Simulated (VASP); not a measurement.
Runs of VASP 6.6.1 on Ag. The structure is that of space group Fm-3m (No. 225), or close to it. The cells are those of the table. 

| task | cell | cutoff (eV) | gap on the mesh (eV) | pressure (GPa) |
| --- | --- | --- | --- | --- |
| electric field gradients | a = 2.904 Å, angles 59.3°, 1 atom | 520 | none | -7.3 |
| single point | a = 2.861 Å, angles 61.3°, 1 atom | 520 | none | -7.1 |
| single point | a = 2.904 Å, angles 59.3°, 1 atom | 520 | none | -7.3 |
| electric field gradients | a = 2.933 Å, angles 58.0°, 1 atom | 520 | none | -6.9 |
| electric field gradients | a = 2.875 Å, angles 60.7°, 1 atom | 400 | none | -7.6 |
| electric field gradients | a = 2.861 Å, angles 61.3°, 1 atom | 520 | none | -7.1 |
| single point | a = 2.933 Å, angles 58.0°, 1 atom | 520 | none | -6.9 |
| electric field gradients | a = 2.846, b = 2.846, c = 2.889 Å, angles 59.5, 59.5, 61.0°, 1 atom | 400 | none | (a) |

Alike in all rows: level LDA; potentials or basis VASP PAW LDA potentials, release 64 (Ag); no spin polarisation; k mesh 15 × 15 × 15; smearing fermi-dirac 0.05 eV.

Task: Estimate the missing entries.

Result: (a) -4.4.

Caveats: the cell stands under tension.

A k mesh can miss the band edges, and the runs leave out spin-orbit coupling on Ag.

A gap of «none» marks levels without a gap at the run's occupations.

Run times: 8 timed runs behind this needed 29 to 70 s of wall time each (median 35 s), on one MPI rank of Intel Xeon 8481C or Intel Xeon Platinum 8259CL (Skylake/Cascade Lake). Launch command: `mpirun -np 1 vasp_std > vasp.out`. The hosts were shared with other jobs.
